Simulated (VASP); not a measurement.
Here is a VASP 6.6.1 calculation.

The input INCAR:

```
SYSTEM = SmH3
ALGO     = Normal         ! electronic algorithm
EDIFF    = 1E-7           ! SCF threshold, eV
EDIFFG   = -0.04          ! ionic threshold
ENCUT    = 500            ! plane-wave cutoff, eV
GGA      = PE             ! functional
GGA_COMPAT= .FALSE.      
IBRION   = 2              ! ionic algorithm
ISIF     = 3              ! what is computed and relaxed
ISMEAR   = 0              ! smearing method
LASPH    = .TRUE.         ! aspherical terms in the spheres
LCHARG   = .FALSE.        ! write CHGCAR
LMAXMIX  = 6              ! l up to which the mixer works
LREAL    = .FALSE.        ! projectors in reciprocal space
LWAVE    = .FALSE.        ! write WAVECAR
NELM     = 200            ! most SCF steps
NELMIN   = 4            
NSW      = 90             ! ionic steps
PREC     = Accurate       ! precision mode
SIGMA    = 0.1            ! smearing width, eV
```

File KPOINTS:

```
k-points
0
G
  4 4 4
  0 0 0
```

The input POSCAR:

```
SmH3
1.0
    3.7547954100      0.0000000000      0.0000000000
    0.0000000000      3.7547954100      0.0000000000
    0.0000000000      0.0000000000      3.7547954100
Sm H
1 3
Direct
    0.0000000000      0.0000000000      0.0000000000
    0.0000000000      0.5000000000      0.5000000000
    0.5000000000      0.0000000000      0.5000000000
    0.5000000000      0.5000000000      0.0000000000
```

Potentials or basis: VASP PAW PBE potentials, release 64 (Sm_3, H), 4f in core.

Run with:

```sh
$ cat potpaw_PBE.64/Sm_3/POTCAR potpaw_PBE.64/H/POTCAR > POTCAR
$ mpirun -np 1 vasp_std > vasp.out
```

Question: What does it give for the relaxed volume?

Answer: 9.91 Å³/atom.

Question: What does it give for the band gap on the k mesh?

Answer: Zero (bands 7 and 8 overlap by 0.09 eV).

Final structure:
```yaml
crystal:
  lattice:
    - [3.40978, 0.00000, 0.00000]
    - [0.00000, 3.40978, 0.00000]
    - [0.00000, 0.00000, 3.40978]
  atoms:
    - { symbol: Sm, position: [0.00000, 0.00000, 0.00000] }
    - { symbol: H, position: [0.00000, 0.50000, 0.50000] }
    - { symbol: H, position: [0.50000, 0.00000, 0.50000] }
    - { symbol: H, position: [0.50000, 0.50000, 0.00000] }
```

Caveat: the k points lie up to 0.46 Å⁻¹ apart in the final cell; the volume moved by over 15 % at a fixed basis, so the end points are rough; spin-orbit coupling is left out, which moves the levels of the heavy elements; the 4f electrons are frozen in the core, so they carry no moment and show no levels. Spin polarisation is off, so any magnetic state and its effect on volume and gap are missing.

The PBE cell relaxation behind this (4 atoms in its input) took 15 s of wall time on one MPI rank of AMD EPYC 9R45 (Zen 5). The host was shared with other jobs.
